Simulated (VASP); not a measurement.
Input of a VASP 6.6.1 run:

INCAR

```
SYSTEM = NbAs2
PREC = Accurate ; ENCUT = 500
EDIFF = 1E-6 ; ISMEAR = 0
SIGMA = 0.1 ; LREAL = .False.
LASPH = .True. ; NELM = 120
ALGO = Normal ; ISIF = 2
LWAVE = .False. ; LCHARG = .False.
GGA = PS ; IVDW = 12
NBANDS = 32 ; GGA_COMPAT = .False.
```

File KPOINTS:

```
regular mesh
0
Gamma
  6 6 4
  0 0 0
```

The input POSCAR:

```
NbAs2
1.0
    4.6840000000     -1.6980000000      0.0000000000
    4.6840000000      1.6980000000      0.0000000000
   -3.8309299028      0.0000000000      6.7932596800
Nb As
2 4
Direct
    0.1574000000      0.1574000000      0.1965000000
    0.8426000000      0.8426000000      0.8035000000
    0.4059000000      0.4059000000      0.1084000000
    0.5941000000      0.5941000000      0.8916000000
    0.8600000000      0.8600000000      0.4720000000
    0.1400000000      0.1400000000      0.5280000000
```

Potentials or basis: VASP PAW PBE potentials, release 64 (Nb_sv, As).

Launch:

```bash
$ cat potpaw_PBE.64/Nb_sv/POTCAR potpaw_PBE.64/As/POTCAR > POTCAR
$ mpirun -np 1 vasp_std > vasp.out
```

**Question.** What does it give for the dispersion energy per atom?

**Answer.** -0.536 eV.

**Question.** Predict the pressure.

**Answer.** -7.1 GPa.

Stress tensor (GPa, compression positive):
```
-6.44  0.00 -0.06
 0.00 -7.76  0.00
-0.06  0.00 -7.12
```

Caveat: the cell stands under tension; the PAW data sets were made with another functional, which shifts forces and pressure a little.

Run time: the PBEsol+D3(BJ) single point behind this (6 atoms in its input) took 6.5 min on one MPI rank of virtual AMD Turin. The host was shared with other jobs.
